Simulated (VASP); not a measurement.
A run of VASP 6.6.1:

File INCAR:

```
SYSTEM = Si23H4O48
  PREC = Accurate
  ENCUT = 520
  EDIFF = 1E-6
  ISMEAR = 0
  SIGMA = 0.02
  LREAL = Auto
  LASPH = .TRUE.
  NELM = 80
  ALGO = Normal
  ISIF = 2
  LWAVE = .FALSE.
  LCHARG = .TRUE.
  GGA = PE
  IVDW = 12
  LELF = .TRUE.
  LVHAR = .TRUE.
  NBANDS = 235
```

The input KPOINTS:

```
regular mesh
0
G
  1 1 1
  0 0 0
```

File POSCAR:

```
Si23H4O48
1.0
    9.8316000000      0.0000000000      0.0000000000
   -4.9158000000      8.5144150000      0.0000000000
    0.0000000000      0.0000000000     10.8182000000
Si O H
23 48 4
Direct
    0.2668430000      0.0009767400      0.1634700000
    0.0028516000      0.2703680000      0.3357050000
    0.2306050000      0.2354080000      0.0001007300
    0.2653480000      0.9977494000      0.6636500000
    0.9932126000      0.2663560000      0.8350300000
    0.2323110000      0.2285110000      0.5017520000
    0.2682820000      0.5027390000      0.1672110000
    0.9997803800      0.7676140000      0.3331480000
    0.2338640000      0.7330290000      0.9966533000
    0.9989205000      0.7666930000      0.8327140000
    0.2344290000      0.7356140000      0.4976220000
    0.7692410000      0.0042952000      0.1672390000
    0.4984520000      0.2670890000      0.3326380000
    0.7266420000      0.2320240000      0.0002954000
    0.7657180000      0.0012322000      0.6669000000
    0.4945750000      0.2657660000      0.8320270000
    0.7327730000      0.2338080000      0.4992370000
    0.7651740000      0.5008340000      0.1672980000
    0.5011880000      0.7703670000      0.3320530000
    0.7350830000      0.7369020000      0.0012113000
    0.7631940000      0.4995590000      0.6663380000
    0.5046480000      0.7692100000      0.8316280000
    0.7327490000      0.7354920000      0.4996880000
    0.0687650000      0.2066210000      0.4462400000
    0.2961240000      0.3658270000      0.1099080000
    0.1402060000      0.4347450000      0.2786630000
    0.2024600000      0.0698960000      0.0553950000
    0.3623780000      0.2944360000      0.3913610000
    0.4306990000      0.1384180000      0.2213530000
    0.0654320000      0.2098730000      0.9457150000
    0.3038820000      0.3517710000      0.6166480000
    0.1356700000      0.4290170000      0.7780800000
    0.1997120000      0.0574320000      0.5499300000
    0.3584550000      0.2958220000      0.8879650000
    0.4284840000      0.1364520000      0.7217280000
    0.0679010000      0.7063220000      0.4438320000
    0.2991160000      0.8684090000      0.1031500000
    0.1368330000      0.9300380000      0.2735220000
    0.2040780000      0.5698520000      0.0580140000
    0.3639780000      0.7993980000      0.3865800000
    0.4342950000      0.6406840000      0.2215190000
    0.0677460000      0.7049810000      0.9423610000
    0.2993620000      0.8643310000      0.6090240000
    0.1350350000      0.9300380000      0.7738950000
    0.2058530000      0.5699500000      0.5554350000
    0.3593880000      0.7870590000      0.8833780000
    0.4574520000      0.6484340000      0.7143040000
    0.5683340000      0.2046660000      0.4411890000
    0.7907210000      0.3628830000      0.1097040000
    0.6344730000      0.4331810000      0.2768560000
    0.7032200000      0.0691220000      0.0573170000
    0.8658290000      0.2991990000      0.3913950000
    0.9337440000      0.1415760000      0.2241200000
    0.5617480000      0.2046160000      0.9436860000
    0.7914020000      0.3622690000      0.6109670000
    0.6303510000      0.4323090000      0.7751710000
    0.7053660000      0.0690910000      0.5554790000
    0.8539980000      0.2927100000      0.8882170000
    0.9307640000      0.1366270000      0.7244910000
    0.5684650000      0.7078670000      0.4422990000
    0.7990200000      0.8685060000      0.1101390000
    0.6394420000      0.9356300000      0.2772850000
    0.7054800000      0.5714430000      0.0574340000
    0.8637870000      0.7971160000      0.3899890000
    0.9305870000      0.6356190000      0.2243800000
    0.5697540000      0.7090080000      0.9453830000
    0.7944690000      0.8645580000      0.6107280000
    0.6368080000      0.9393260000      0.7782680000
    0.7041320000      0.5699330000      0.5561050000
    0.8633810000      0.7966100000      0.8896810000
    0.9285160000      0.6335080000      0.7246220000
    0.4522990000      0.5477660000      0.7253400000
    0.2297450000      0.3561110000      0.6755540000
    0.3027980000      0.5849670000      0.5956360000
    0.1119219000      0.4912166900      0.6907359100
```

Potentials or basis: VASP PAW PBE potentials, release 64 (Si, O, H).

Command:

```console
$ cat potpaw_PBE.64/Si/POTCAR potpaw_PBE.64/O/POTCAR potpaw_PBE.64/H/POTCAR > POTCAR
$ mpirun -np 1 vasp_gam > vasp.out
```

Hardware: 1 thread of AMD EPYC 7R43 64-Core Processor (Zen 3), on a shared host.

Question: How long does it take, and how much memory?

Answer: Run time: 14 min on 1 thread of AMD EPYC 7R43 64-Core Processor (Zen 3), on a shared host, peak memory 0.86 GiB. Counts: scf iterations 16, k points 1.
